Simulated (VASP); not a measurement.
Sc2SiF2, 5 atoms in the cell. It takes space group I4/mmm (No. 139, tetragonal). Conventional cell: a = 3.808 Å, b = 3.808 Å, c = 9.918 Å, α = 90.00°, β = 90.00°, γ = 90.00°. Within 3.0 Å of Sc (site symmetry 4mm) lie 4 F at 2.27 Å and 1 Sc at 2.48 Å and 4 Si at 2.96 Å. Within 3.9 Å of Si (site symmetry 4/mmm) lie 10 Sc at 2.96 to 3.72 Å and 8 F at 3.13 Å and 4 Si at 3.81 Å. F (site symmetry -4m2) has 4 Sc at 2.27 Å and 4 F at 2.69 Å within 3.0 Å. The cell was generated, and may not be a known phase.

```yaml
Program: VASP 6.6.1
Task: relaxation of cell and atoms
Functional: PBE
Potentials_or_basis: VASP PAW PBE potentials, release 64 (Sc_sv, Si, F)
Cutoff: 600 eV
k_mesh: 6 × 6 × 6
Occupations: gaussian, width 0.1 eV
Spin: no spin polarisation
Dipole_correction: no
Further_INCAR_settings: ALGO = Normal; EDIFF = 1e-07; IBRION = 2; EDIFFG = -0.04; NSW = 90; ISIF = 3
```

Potentials or basis: VASP PAW PBE potentials, release 64 (Sc_sv, Si, F).

Command:

```sh
$ cat potpaw_PBE.64/Sc_sv/POTCAR potpaw_PBE.64/Si/POTCAR potpaw_PBE.64/F/POTCAR > POTCAR
$ mpirun -np 1 vasp_std > vasp.out
```

Hardware: 1 thread of Oxide Virtual Turin-like Processor (shared host).

Task: Estimate the wall time of this run.

Result: Wall time 30 min on 1 thread of Oxide Virtual Turin-like Processor, on a shared host, peak memory 0.35 GiB. Counts: scf iterations 104, k points 30, ion steps 10.
